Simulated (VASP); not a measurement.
Wanted: the native input for a VASP 6.6.1 run.

- Task: single point
- Functional: PBE
- Potentials or basis: VASP PAW PBE potentials, release 64 (O, Mg, C)
- Cutoff: 520 eV
- k mesh: 9 × 9 × 1
- Occupations: gaussian, width 0.05 eV
- Spin: collinear spin
- Starting moments: [0.0, 0.0, 0.0, 0.0, 0.0, 0.0, 2.0] μB
- Dipole correction: yes
- Further INCAR settings: ALGO = Normal; EDIFF = 1e-06; NBANDS = 27

The structure of Mg3CO3 lies in POSCAR:

```
Mg3CO3
1.0
    3.0085896345      0.0000000000      0.0000000000
   -1.5042948172      2.6055150530      0.0000000000
    0.0000000000      0.0000000000     23.0789991983
O Mg C
3 3 1
Direct
    0.3333333333      0.6666666667      0.1733177408
    0.0000000000      0.0000000000      0.2797566348
    0.6666666667      0.3333333333      0.3878522578
    0.6666666667      0.3333333333      0.2265371878
    0.3333333333      0.6666666667      0.3281901435
    0.0000000000      0.0000000000      0.4367173425
    0.8888888889     -0.8888888889      0.5060444388
```

The input as run:

INCAR

```
  PREC = Accurate
  ENCUT = 520
  EDIFF = 1E-6
  ISMEAR = 0
  SIGMA = 0.05
  LREAL = F
  LASPH = T
  NELM = 150
  ALGO = Normal
  ISIF = 2
  LWAVE = F
  LCHARG = F
  ISPIN = 2
  MAGMOM = 0 0 0 0 0 0 2
  LORBIT = 11
  LDIPOL = T
  IDIPOL = 3
  DIPOL = 0.5 0.5 0.334
  GGA = PE
  NBANDS = 27
```

KPOINTS

```
regular mesh
0
Gamma
  9 9 1
```

Potentials or basis: VASP PAW PBE potentials, release 64 (O, Mg, C).

The run is started by

```bash
$ cat potpaw_PBE.64/O/POTCAR potpaw_PBE.64/Mg/POTCAR potpaw_PBE.64/C/POTCAR > POTCAR
$ mpirun -np 1 vasp_std > vasp.out
```

Results of the run:

```
Largest force                                         : 8.577 eV/Å
Net moment                                            : 1.26 μB per cell
Site moments                                          : O +0.00, +0.04 (each value once); Mg -0.00, +0.00, +0.09; C +0.61 μB
Valence electrons inside the program's atomic spheres : O 4.81, 5.10, 5.07; Mg 0.39, 0.57 (each value once); C 2.16
```

Run time: 23 min on 1 thread of AMD EPYC 7571 (shared host), peak memory 0.47 GiB.
